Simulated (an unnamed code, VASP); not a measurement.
# Al2Cu: VASP beside the unnamed code

```
Al Cu
1.0
     5.44805    0.00000    0.00000
    -2.72403    4.71815    0.00000
     0.00000    0.00000    4.04301
Al Cu
4 2
Direct
  0.50000 0.00000 0.50000
  0.00000 0.50000 0.50000
  0.50000 0.50000 0.50000
  0.00000 0.00000 0.50000
  0.33333 0.66667 0.00000
  0.66667 0.33333 0.00000
```

Alike in both runs: task relaxation of cell and atoms; functional PBE; k mesh 12 × 12 × 10; occupations gaussian, width 0.1 eV; no spin polarisation.

```csv
,VASP,unnamed code
version,VASP 6.6.1,unnamed code
potentials or method,"VASP PAW PBE potentials, release 64 (Al, Cu)","scalar-relativistic, plane waves, PAW"
plane-wave cutoff (eV),600,420
valence electrons in the cell,34,50
```

```csv
,VASP,unnamed code,unnamed code less VASP
"gap on the k mesh at the Fermi level, each at its own relaxed structure (eV)",none,none,-
relaxed volume (Å³/atom),17.41,17.38,-0.035
relaxed length of the cell vector where the two differ most in proportion (Å),4.036,4.028,-0.0083
```

A gap of «none» marks a metal or a gap that the smearing closes. VASP's potentials hold 34 valence electrons a cell and the unnamed code's 50, so a difference there can come from the potentials and not from the codes.

Cost of the runs:

- unnamed code: 64 s of wall time on 1 thread of an Intel Xeon Platinum 8488C (Sapphire Rapids), started by `dft run input.yaml --threads 1 --pin off --max-ram 2560MiB --backend cpu --events-out ev --progress --plain --runs-dir out`.

Each run was timed once on a shared host, so it is rough. The unnamed code's time covers its whole relaxation, of 4 steps. The unnamed code was a development build.
